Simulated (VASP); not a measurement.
# ZnO in VASP: further runs

Runs on ZnO. Level: LDA. Tasks: single point.

Everything below comes from runs of VASP 6.6.1. Logs are shortened: lines on timing, memory, paths and dates and some standing lists are left out, and cuts for length are marked.

## Step 1: The cell of the first run

The cell holds a slab with vacuum, 2 atoms: a = 3.284 Å, b = 3.284 Å, c = 28.000 Å, α = 90.00°, β = 90.00°, γ = 120.00°.

## Step 2: Single point, LDA

INCAR

```
PREC = Accurate
ENCUT = 520
EDIFF = 1E-6
ISMEAR = 0
SIGMA = 0.02
LREAL = False
LASPH = True
NELM = 120
ALGO = Normal
ISIF = 2
LWAVE = False
LCHARG = False
LDIPOL = True
IDIPOL = 3
DIPOL = 0.5 0.5 0.500
NBANDS = 16
GGA_COMPAT = False
NELMDL = -8
```

KPOINTS

```
regular mesh
0
Gamma
  12 12 1
```

POSCAR

```
ZnO
1.0
    3.2840000000      0.0000000000      0.0000000000
   -1.6420000000      2.8440274260      0.0000000000
    0.0000000000      0.0000000000     28.0000000000
Zn O
1 1
Direct
    0.3333333333      0.6666666667      0.5000000000
    0.6666666667      0.3333333333      0.5000000000
```

Potentials or basis: VASP PAW LDA potentials, release 64 (Zn, O).

Started as:

```bash
$ cat potpaw_LDA.64/Zn/POTCAR potpaw_LDA.64/O/POTCAR > POTCAR
$ mpirun -np 1 vasp_std > vasp.out
```

OUTCAR:

```text
PREC = Accurate
   ENCUT = 520
   EDIFF = 1E-6
   ISMEAR = 0
   LREAL = False
   LASPH = True
   NELM = 120
   ISIF = 2
   NELMDL = -8

 ion  position               nearest neighbor table
   1  0.333  0.667  0.500-   2 1.90   2 1.90   2 1.90
   2  0.667  0.333  0.500-   1 1.90   1 1.90   1 1.90

  LATTYP: Found a hexagonal cell.
 ALAT       =     3.2840000000
 C/A-ratio  =     8.5261875761

  Lattice vectors:

 A1 = (   3.2840000000,   0.0000000000,   0.0000000000)
 A2 = (  -1.6420000000,   2.8440274260,   0.0000000000)
 A3 = (   0.0000000000,   0.0000000000,  28.0000000000)

Analysis of symmetry for initial positions (statically):
=====================================================================
 Subroutine PRICEL returns:
 Original cell was already a primitive cell.

 Routine SETGRP: Setting up the symmetry group for a
 hexagonal supercell.

 Subroutine GETGRP returns: Found 12 space group operations
 (whereof 12 operations were pure point group operations)
 out of a pool of 24 trial point group operations.

The static configuration has the point symmetry D_3h.

Analysis of symmetry for dynamics (positions and initial velocities):
=====================================================================
 Subroutine PRICEL returns:
 Original cell was already a primitive cell.

 Routine SETGRP: Setting up the symmetry group for a
 hexagonal supercell.

 Subroutine GETGRP returns: Found 12 space group operations
 (whereof 12 operations were pure point group operations)
 out of a pool of 24 trial point group operations.

The dynamic configuration has the point symmetry D_3h.

 Subroutine INISYM returns: Found 12 space group operations
 (whereof 12 operations are pure point group operations),
 and found     1 'primitive' translations

----------------------------------------------------------------------------------------

                                     Primitive cell

  volume of cell :     261.5140

  direct lattice vectors                    reciprocal lattice vectors
     3.284000000  0.000000000  0.000000000     0.304506699  0.175807025  0.000000000
    -1.642000000  2.844027426  0.000000000     0.000000000  0.351614049  0.000000000
     0.000000000  0.000000000 28.000000000     0.000000000  0.000000000  0.035714286

  length of vectors
     3.284000000  3.284000000 28.000000000     0.351614049  0.351614049  0.035714286

  position of ions in fractional coordinates (direct lattice)
     0.333333333  0.666666667  0.500000000
     0.666666667  0.333333333  0.500000000

  ion indices of the primitive-cell ions
   primitive index   ion index
                 1           1
                 2           2

----------------------------------------------------------------------------------------

 KPOINTS: regular mesh

Automatic generation of k-mesh.
 Grid dimensions read from file:
 generate k-points for:   12   12    1

 Generating k-lattice:

  Cartesian coordinates                     Fractional coordinates (reciprocal lattice)
     0.025375558  0.014650585  0.000000000     0.083333333  0.000000000  0.000000000
     0.000000000  0.029301171  0.000000000     0.000000000  0.083333333  0.000000000
     0.000000000  0.000000000  0.035714286     0.000000000  0.000000000  1.000000000

  Length of vectors
     0.029301171  0.029301171  0.035714286

  Shift w.r.t. Gamma in fractional coordinates (k-lattice)
     0.000000000  0.000000000  0.000000000

 Subroutine IBZKPT returns following result:
 ===========================================

 Found     19 irreducible k-points:

 Following reciprocal coordinates:
            Coordinates               Weight
  0.000000  0.000000  0.000000      1.000000
  0.083333 -0.000000  0.000000      6.000000
  0.166667  0.000000  0.000000      6.000000
  0.250000  0.000000  0.000000      6.000000
  0.333333 -0.000000  0.000000      6.000000
  0.416667 -0.000000  0.000000      6.000000
[... 11 lines left out ...]
  0.333333  0.250000  0.000000     12.000000
  0.333333  0.333333  0.000000      2.000000
   k-points           NKPTS =     19   k-points in BZ     NKDIM =     19   number of bands    NBANDS=     16
   number of dos      NEDOS =    301   number of ions     NIONS =      2
   total plane-waves  NPLWV = 120960
   dimension x,y,z NGX =    24 NGY =   24 NGZ =  210
   dimension x,y,z NGXF=    48 NGYF=   48 NGZF=  420
   ions per type =               1   1
   NGX,Y,Z   is equivalent  to a cutoff of  12.15, 12.15, 12.47 a.u.
   NGXF,Y,Z  is equivalent  to a cutoff of  24.30, 24.30, 24.94 a.u.
 SYSTEM =  unknown system
   PREC   = accura    normal or accurate (medium, high low for compatibility)
   ISTART =      0    job   : 0-new  1-cont  2-samecut
   ICHARG =      2    charge: 1-file 2-atom 10-const
   ISPIN  =      1    spin polarized calculation?
   LNONCOLLINEAR =      F non collinear calculations
   LSORBIT =      F    spin-orbit coupling
   LASPH  =      T    aspherical Exc in radial PAW
   ENCUT  =  520.0 eV  38.22 Ry    6.18 a.u.   6.11  6.11 52.06*2*pi/ulx,y,z
   NELM   =    120;   NELMIN=  2; NELMDL= -8     # of ELM steps
   EDIFF  = 0.1E-05   stopping-criterion for ELM
   LREAL  =      F    real-space projection
   EDIFFG = 0.1E-04   stopping-criterion for IOM
   NSW    =      0    number of steps for IOM
   IBRION =     -1    ionic relax: 0-MD 1-quasi-New 2-CG
   NFREE  =      0    steps in history (QN), initial steepest desc. (CG)
   ISIF   =      2    stress and relaxation
   ISYM   =      2    0-nonsym 1-usesym 2-fastsym
   POTIM  = 0.5000    time-step for ionic-motion
   TEBEG  =    0.0;   TEEND  =   0.0 temperature during run
   PSTRESS=    0.0 pullay stress
   NELECT =      18.0000    total number of electrons
   NUPDOWN=      -1.0000    fix difference up-down
   EMIN   =  10.00;   EMAX   =-10.00  energy-range for DOS
   EFERMI =   0.00;   METHOD = LEGACY
   ISMEAR =     0;   SIGMA  =   0.02  broadening in eV -4-tet -1-fermi 0-gaus
   EFERMI_NEDOS =   21; number of points for ismear=-14 and -15
   IALGO  =     38    algorithm
   IMIX   =      4    mixing-type and parameters
     AMIX     =   0.40;   BMIX     =  1.00
     AMIX_MAG =   1.60;   BMIX_MAG =  1.00
  volume/ion in A,a.u.               =     130.76       882.39
  Fermi-wavevector in a.u.,A,eV,Ry     =   0.670915  1.267845  6.124344  0.450127
  Thomas-Fermi vector in A             =   1.746576
   LORBIT       =      0    0 simple, 1 ext, 2 COOP (PROOUT), +10 PAW based schemes
   GGA     = CA    functional components
   LHFCALC =     F    Hartree Fock is set to
   AEXX    =    0.0000 exact exchange contribution
   IVDW    =     0    specifies the selected vdW correction
   LEPSILON=     F    determine dielectric tensor
   LRPA    =     F    only Hartree local field effects (RPA)
 non-spin polarized calculation
 Gauss-broadening in eV      SIGMA  =   0.02
  energy-cutoff  :      520.00
  volume of cell :      261.51
 maximum number of plane-waves:      7092
   NGX = 13   NGY = 13   NGZ =105

 dipolmoment           0.000000      0.000000      0.000000 electrons x Angstroem

 number of electron      18.0000022 magnetization

 dipolmoment           0.000000      0.000000     -0.000000 electrons x Angstroem

 Free energy of the ion-electron system (eV)
  ---------------------------------------------------
  ext. energy  EPLUGINS =         0.00000000
  ---------------------------------------------------
  free energy    TOTEN  =        -9.80514674 eV

  energy without entropy =       -9.80514674  energy(sigma->0) =       -9.80514674

 E-fermi :  -4.9856     XC(G=0):  -1.5213

 val. band max:       -5.0938470814   @ k =   0.0000   0.0000   0.0000
 cond. band min:      -3.4277088009   @ k =   0.0000   0.0000   0.0000
 fundamental gap:      1.6661382806
 Fermi energy:        -4.9855814473

 k-point     1 :       0.0000    0.0000    0.0000
  band No.  band energies     occupation
      1     -22.2161      2.00000
      2     -11.2752      2.00000
      3     -11.2752      2.00000
      4      -9.9224      2.00000
      5      -9.8935      2.00000
      6      -9.8935      2.00000
[... 8 lines left out ...]
     15       1.5812      0.00000
     16       1.6325      0.00000

 k-point     2 :       0.0833   -0.0000    0.0000
  band No.  band energies     occupation
      1     -22.1833      2.00000
      2     -11.2900      2.00000
      3     -11.2288      2.00000
      4      -9.9440      2.00000
      5      -9.9130      2.00000
      6      -9.8963      2.00000
[... 8 lines left out ...]
     15       1.7161      0.00000
     16       1.7449      0.00000

 k-point     3 :       0.1667    0.0000    0.0000
  band No.  band energies     occupation
      1     -22.0925      2.00000
      2     -11.3162      2.00000
      3     -11.0948      2.00000
      4     -10.0639      2.00000
      5      -9.9038      2.00000
      6      -9.8879      2.00000
[... 8 lines left out ...]
     15       2.0833      0.00000
     16       2.1175      0.00000

 k-point     4 :       0.2500    0.0000    0.0000
  band No.  band energies     occupation
      1     -21.9657      2.00000
      2     -11.3121      2.00000
      3     -10.8913      2.00000
      4     -10.1981      2.00000
      5      -9.9140      2.00000
      6      -9.8533      2.00000
[... 8 lines left out ...]
     15       2.6507      0.00000
     16       2.7722      0.00000
[... 229 lines left out ...]
 k-point    17 :       0.2500    0.2500    0.0000
  band No.  band energies     occupation
      1     -21.7061      2.00000
      2     -11.0335      2.00000
      3     -10.3599      2.00000
      4     -10.2766      2.00000
      5      -9.9855      2.00000
      6      -9.7165      2.00000
[... 8 lines left out ...]
     15       4.3848      0.00000
     16       4.6392      0.00000

 k-point    18 :       0.3333    0.2500    0.0000
  band No.  band energies     occupation
      1     -21.6580      2.00000
      2     -10.9011      2.00000
      3     -10.3772      2.00000
      4     -10.1220      2.00000
      5     -10.0057      2.00000
      6      -9.5274      2.00000
[... 8 lines left out ...]
     15       5.4360      0.00000
     16       5.5244      0.00000

 k-point    19 :       0.3333    0.3333    0.0000
  band No.  band energies     occupation
      1     -21.6408      2.00000
      2     -10.8383      2.00000
      3     -10.3763      2.00000
      4     -10.0700      2.00000
      5     -10.0206      2.00000
      6      -9.2551      2.00000
[... 8 lines left out ...]
     15       6.1322      0.00000
     16       6.6820      0.00000

------------------------ aborting loop because EDIFF is reached ----------------------------------------

 vacuum level on the upper side and lower side of the slab       (xc-potential included)        -0.007        -0.007

  FORCE on cell =-STRESS in cart. coord.  units (eV):
  Direction    XX          YY          ZZ          XY          YZ          ZX
  --------------------------------------------------------------------------------------
  -------------------------------------------------------------------------------------
  Total       -2.0792635     -2.0792635     -0.0203516      0.0000000      0.0000000     -0.0000000
  in kB      -12.7387009    -12.7387009     -0.1246852      0.0000000      0.0000000     -0.0000000
  external PRESSURE =      -8.5340290 kB  Pullay stress =       0.0000000 kB

 VOLUME and BASIS-vectors are now :
 -----------------------------------------------------------------------------
  energy-cutoff  :      520.00
  volume of cell :      261.51
      direct lattice vectors                 reciprocal lattice vectors
     3.284000000  0.000000000  0.000000000     0.304506699  0.175807025  0.000000000
    -1.642000000  2.844027426  0.000000000     0.000000000  0.351614049  0.000000000
     0.000000000  0.000000000 28.000000000     0.000000000  0.000000000  0.035714286

 POSITION                                       TOTAL-FORCE (eV/Angst)
 -----------------------------------------------------------------------------------
     -0.00000      1.89602     14.00000         0.000000      0.000000      0.000000
      1.64200      0.94801     14.00000        -0.000000     -0.000000      0.000000
 -----------------------------------------------------------------------------------
    total drift:                                0.000007     -0.000004     -0.000000

  FREE ENERGIE OF THE ION-ELECTRON SYSTEM (eV)
  ---------------------------------------------------
  free  energy   TOTEN  =        -9.8051467441 eV

  energy  without entropy=       -9.8051467441  energy(sigma->0) =       -9.80514674

 vacuum level on the upper side and lower side of the slab         0.584         0.584
```

It took 99 s on 1 thread of Intel Xeon (Emerald Rapids), shared host; peak memory 0.3 GiB.

Results:

* Free energy: -9.8051 eV
* Band gap on the k mesh: 1.67 eV

## Step 3: Single point, LDA

This run uses another cell than the first one.

INCAR

```
SYSTEM = ZnO
  ALGO = Normal
  DIPOL = 0.5 0.5 0.500
  EDIFF = 1E-6
  ENCUT = 520
  GGA = CA
  GGA_COMPAT = .FALSE.
  IDIPOL = 3
  ISIF = 2
  ISMEAR = 0
  LASPH = .TRUE.
  LCHARG = .FALSE.
  LDIPOL = .TRUE.
  LREAL = .FALSE.
  LWAVE = .FALSE.
  NBANDS = 16
  NELM = 120
  NELMDL = -8
  PREC = Accurate
  SIGMA = 0.02
```

KPOINTS

```
k-points
0
G
  12 12 1
  0 0 0
```

POSCAR

```
ZnO
1.0
    3.0370000000      0.0000000000      0.0000000000
   -1.5185000000      2.6301191513      0.0000000000
    0.0000000000      0.0000000000     28.0000000000
Zn O
1 1
Direct
    0.3333333333      0.6666666667      0.5000000000
    0.6666666667      0.3333333333      0.5000000000
```

Potentials or basis: VASP PAW LDA potentials, release 64 (Zn, O).

Started as:

```bash
$ cat potpaw_LDA.64/Zn/POTCAR potpaw_LDA.64/O/POTCAR > POTCAR
$ mpirun -np 1 vasp_std > vasp.out
```

Wall time 2.7 min (1 thread of Intel Xeon 8481C, shared host); peak memory 0.29 GiB.

Results (log left out):

```yaml
Free_energy: -9.5295 eV
Band_gap_on_the_k_mesh: 1.58 eV
```

Levels at points of the mesh, in eV from the valence-band top:
```
           k point  band 5  band 6  band 7  band 8  band 9  band 10  band 11  band 12  band 13  band 14
(0.00, 0.00, 0.00)   -5.48   -5.48   -4.27    0.00    0.00     1.58     3.83     4.59     4.89     4.91
(0.50, 0.00, 0.00)   -5.55   -5.40   -4.41   -2.64   -1.74     5.73     6.55     7.77     9.06     9.94
```

## Step 4: Single point, LDA

This run uses another cell than the first one.

INCAR

```
SYSTEM = ZnO
PREC = Accurate
ENCUT = 520
EDIFF = 1E-6
ISMEAR = 0
SIGMA = 0.02
LREAL = .FALSE.
LASPH = .TRUE.
NELM = 120
ALGO = Normal
ISIF = 2
LWAVE = .FALSE.
LCHARG = .FALSE.
LDIPOL = .TRUE.
IDIPOL = 3
DIPOL = 0.5 0.5 0.500
GGA = CA
NBANDS = 16
GGA_COMPAT = .FALSE.
NELMDL = -8
```

KPOINTS

```
Automatic mesh
0
G
  12 12 1
  0 0 0
```

POSCAR

```
ZnO
1.0
    3.0780000000      0.0000000000      0.0000000000
   -1.5390000000      2.6656261928      0.0000000000
    0.0000000000      0.0000000000     28.0000000000
Zn O
1 1
Direct
    0.3333333333      0.6666666667      0.5000000000
    0.6666666667      0.3333333333      0.5000000000
```

Started as:

```bash
$ cat potpaw_LDA.64/Zn/POTCAR potpaw_LDA.64/O/POTCAR > POTCAR
$ mpirun -np 1 vasp_std > vasp.out
```

Run time: 2.2 min. Hardware: 1 thread of Intel Xeon 8481C, shared host; peak memory 0.3 GiB.

Results (log left out):

```
Free energy            : -9.6752 eV
Band gap on the k mesh : 1.62 eV
```

Levels at points of the mesh, in eV from the valence-band top:
```tsv
k point	band 5	band 6	band 7	band 8	band 9	band 10	band 11	band 12	band 13	band 14
(0.00, 0.00, 0.00)	-5.33	-5.33	-3.93	0.00	0.00	1.62	4.03	4.79	5.09	5.10
(0.50, 0.00, 0.00)	-5.39	-5.24	-4.28	-2.49	-1.58	5.84	6.48	7.79	9.14	9.99
```

## Step 5: Summary

```tsv
cell	gap on the mesh (eV)
a = 3.284, b = 3.284, c = 28.000 Å, angles 90.0, 90.0, 120.0°, 2 atoms	1.67
a = 3.037, b = 3.037, c = 28.000 Å, angles 90.0, 90.0, 120.0°, 2 atoms	1.58
a = 3.078, b = 3.078, c = 28.000 Å, angles 90.0, 90.0, 120.0°, 2 atoms	1.62
```

Alike in all rows: task single point; level LDA; potentials or basis VASP PAW LDA potentials, release 64 (Zn, O); no spin polarisation; k mesh 12 × 12 × 1; cutoff (eV) 520; smearing gaussian 0.02 eV.

Total energies depend on the potentials used, so only differences within one code and one set of settings carry meaning.
